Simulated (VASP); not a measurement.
Set up this calculation in VASP 6.6.1, as the native input.

```
Task                               : single point
Functional                         : HSE06
Potentials or basis                : VASP PAW PBE potentials, release 64 (Ag, In_d, S, Ga_d)
Cutoff                             : 520 eV
k mesh                             : 1 × 1 × 1
Occupations                        : fermi-dirac, width 0.05 eV
Spin                               : no spin polarisation
Dipole correction                  : no
Grid for exact exchange (PRECFOCK) : Fast
Further INCAR settings             : LREAL = Auto; ALGO = Normal; EDIFF = 1e-06; NBANDS = 326
Share of exact exchange            : 0.25
Screening parameter                : 0.2079 1/Å
```

Crystal: In15GaAg16S32.

```xyz
64
Lattice="11.5837 -0.0002 -0.0001 -0.0002 11.5836 -0.0001 -0.0001 -0.0001 11.2863" Properties=species:S:1:pos:R:3 pbc="T T T"
Ag   11.5447    0.0336   11.2414
Ag    0.0384    5.7769   11.2309
Ag    5.7944    0.0065    0.0273
Ag    5.7806    5.8122    0.0233
Ag    0.0082    2.8934    2.8320
Ag    0.0175    8.6853    2.8701
Ag    5.8028    2.9005    2.7912
Ag    5.8021    8.6841    2.8317
Ag    2.8830    0.0358    8.4507
Ag    2.8656    5.7677    8.5003
Ag    8.7361    0.0216    8.5041
Ag    8.7191    5.7546    8.4516
Ag    2.8728    2.8728    5.7103
Ag    2.8987    8.7077    5.6390
Ag    8.7050    2.9519    5.7112
Ag    8.6784    8.6941    5.6366
In   11.5603    0.0523    5.6735
In    0.0216    5.7502    5.6737
In    5.7932    0.0179    5.6315
In    5.7875    5.7862    5.6323
In    2.8886    0.0154    2.8188
In    2.8865    5.7806    2.8024
In    8.7046    0.0106    2.8038
In    8.7038    5.7797    2.8193
In    2.8447    2.8811   11.2313
In    2.8822    8.6956   11.2766
In    8.7310    2.9243   11.2362
In    8.6986    8.6903   11.2772
In    0.0015    8.6892    8.4472
In    5.7953    2.8950    8.4602
In    5.7956    8.6892    8.4544
S     1.4481    1.4343    1.3880
S     1.4506    7.2290    1.3907
S     7.3019    1.4616    1.3646
S     7.2758    7.2338    1.4073
S     1.3220    1.5288    7.1503
S     1.4335    7.2365    7.0478
S     7.2216    1.4388    7.0614
S     7.2194    7.2198    7.0503
S     4.2790    4.3178    1.3679
S     4.3067   10.1286    1.4160
S    10.1356    4.3488    1.3945
S    10.1319   10.1307    1.4026
S     4.3284    1.4468    4.2317
S     4.3287    7.2051    4.2194
S    10.1093    1.4491    4.2394
S    10.1424    7.1786    4.2631
S     1.4573    4.3456    4.2304
S     1.4274   10.2016    4.2552
S     7.2412    4.3500    4.2253
S     7.2365   10.1724    4.2103
S     1.3441    4.2150    9.7606
S     1.4367   10.1182    9.8576
S     7.2228    4.3311    9.8729
S     7.2414   10.1181    9.8700
S     4.3621    4.3433    7.0562
S     4.3632   10.1465    7.0437
S    10.2595    4.2559    7.1443
S    10.1473   10.1296    7.0398
S     4.3448    1.4635    9.8668
S     4.3254    7.2609    9.8595
S    10.2187    1.5729    9.7663
S    10.1312    7.2592    9.8505
Ga   11.5798    2.8906    8.4506
```

These files were run (other wordings do the same):

POSCAR

```
In15GaAg16S32
1.0
   11.5837060000     -0.0001520000     -0.0001240000
   -0.0001520000     11.5836240000     -0.0001240000
   -0.0001170000     -0.0001170000     11.2862520000
Ag In S Ga
16 15 32 1
Direct
    0.9966460000      0.0029230000      0.9960340000
    0.0033330000      0.4987240000      0.9951050000
    0.5002190000      0.0005690000      0.0024210000
    0.4990340000      0.5017690000      0.0020730000
    0.0007170000      0.2497870000      0.2509260000
    0.0015220000      0.7497970000      0.2543120000
    0.5009530000      0.2504080000      0.2473140000
    0.5008980000      0.7496990000      0.2509160000
    0.2488910000      0.0031030000      0.7487600000
    0.2473980000      0.4979280000      0.7531670000
    0.7541790000      0.0018850000      0.7535000000
    0.7527160000      0.4968060000      0.7488550000
    0.2480100000      0.2480100000      0.5059540000
    0.2502520000      0.7517300000      0.4996450000
    0.7514990000      0.2548510000      0.5060430000
    0.7492090000      0.7505680000      0.4994370000
    0.9979870000      0.0045370000      0.5027010000
    0.0018780000      0.4964140000      0.5027110000
    0.5001200000      0.0015590000      0.4989790000
    0.4996350000      0.4995310000      0.4990550000
    0.2493670000      0.0013340000      0.2497590000
    0.2491990000      0.4990340000      0.2483110000
    0.7514540000      0.0009280000      0.2484300000
    0.7513930000      0.4989690000      0.2498150000
    0.2455900000      0.2487370000      0.9951350000
    0.2488330000      0.7506900000      0.9991560000
    0.7537460000      0.2524730000      0.9955800000
    0.7509570000      0.7502400000      0.9992130000
    0.0001470000      0.7501320000      0.7484570000
    0.5003090000      0.2499400000      0.7496080000
    0.5003380000      0.7501460000      0.7491040000
    0.1250110000      0.1238220000      0.1229870000
    0.1252340000      0.6240750000      0.1232310000
    0.6303610000      0.1261840000      0.1209130000
    0.6281150000      0.6244970000      0.1247080000
    0.1141330000      0.1319860000      0.6335470000
    0.1237700000      0.6247260000      0.6244680000
    0.6234380000      0.1242210000      0.6256700000
    0.6232480000      0.6232890000      0.6246910000
    0.3694070000      0.3727560000      0.1212100000
    0.3718000000      0.8743940000      0.1254740000
    0.8749940000      0.3754350000      0.1235720000
    0.8746780000      0.8745870000      0.1242920000
    0.3736650000      0.1249100000      0.3749480000
    0.3737000000      0.6220140000      0.3738670000
    0.8727240000      0.1251150000      0.3756380000
    0.8755900000      0.6197320000      0.3777430000
    0.1258170000      0.3751560000      0.3748350000
    0.1232430000      0.8806950000      0.3770390000
    0.6251310000      0.3755440000      0.3743860000
    0.6247260000      0.8781810000      0.3730620000
    0.1160460000      0.3638900000      0.8648300000
    0.1240510000      0.8735050000      0.8734300000
    0.6235410000      0.3739180000      0.8747850000
    0.6251600000      0.8734990000      0.8745330000
    0.3765840000      0.3749650000      0.6252140000
    0.3766830000      0.8759490000      0.6241080000
    0.8856980000      0.3674210000      0.6330240000
    0.8760170000      0.8744900000      0.6237650000
    0.3750870000      0.1263560000      0.8742390000
    0.3734230000      0.6268340000      0.8735970000
    0.8821760000      0.1358090000      0.8653350000
    0.8746220000      0.6266970000      0.8728020000
    0.9996770000      0.2495660000      0.7487690000
```

INCAR.step1

```
SYSTEM = In15GaAg16S32
PREC = Accurate ; ENCUT = 520
EDIFF = 1E-5 ; ISMEAR = -1
SIGMA = 0.05 ; LREAL = Auto
LASPH = .TRUE. ; NELM = 80
ALGO = Normal ; ISIF = 2
LWAVE = .TRUE. ; GGA = PE
NBANDS = 326 ; LUSENCCL = .FALSE.
```

INCAR.step2

```
SYSTEM = In15GaAg16S32
PREC = Accurate ; ENCUT = 520
EDIFF = 1E-6 ; ISMEAR = -1
SIGMA = 0.05 ; LREAL = Auto
LASPH = .TRUE. ; NELM = 80
ALGO = Normal ; ISIF = 2
LWAVE = .FALSE. ; LCHARG = .TRUE.
GGA = PE ; LHFCALC = .TRUE.
HFSCREEN = 0.2079 ; PRECFOCK = Fast
LELF = .TRUE. ; LVHAR = .TRUE.
ISTART = 1 ; NBANDS = 326
LUSENCCL = .FALSE.
```

KPOINTS

```
regular mesh
0
G
  1 1 1
  0 0 0
```

Potentials or basis: VASP PAW PBE potentials, release 64 (Ag, In_d, S, Ga_d).

Run with:

```sh
$ cat potpaw_PBE.64/Ag/POTCAR potpaw_PBE.64/In_d/POTCAR potpaw_PBE.64/S/POTCAR potpaw_PBE.64/Ga_d/POTCAR > POTCAR
$ cp INCAR.step1 INCAR
$ mpirun -np 1 vasp_gam > vasp.out
$ cp INCAR.step2 INCAR
$ mpirun -np 1 vasp_gam > vasp.out
```

It gave:

```json
{
  "Pressure": "2.0 GPa",
  "Largest force": "0.543 eV/Å",
  "Band gap on the k mesh": "1.48 eV"
}
```

Caveat: the k points lie up to 0.56 Å⁻¹ apart; the PAW data sets were made with another functional, which shifts forces and pressure a little; spin-orbit coupling is left out, which moves the levels of the heavy elements.

Run time: 6.6 min on 1 × NVIDIA H100 80GB with 1 thread of Intel Xeon 8481C, with other jobs on the host, peak memory 1.8 GiB.
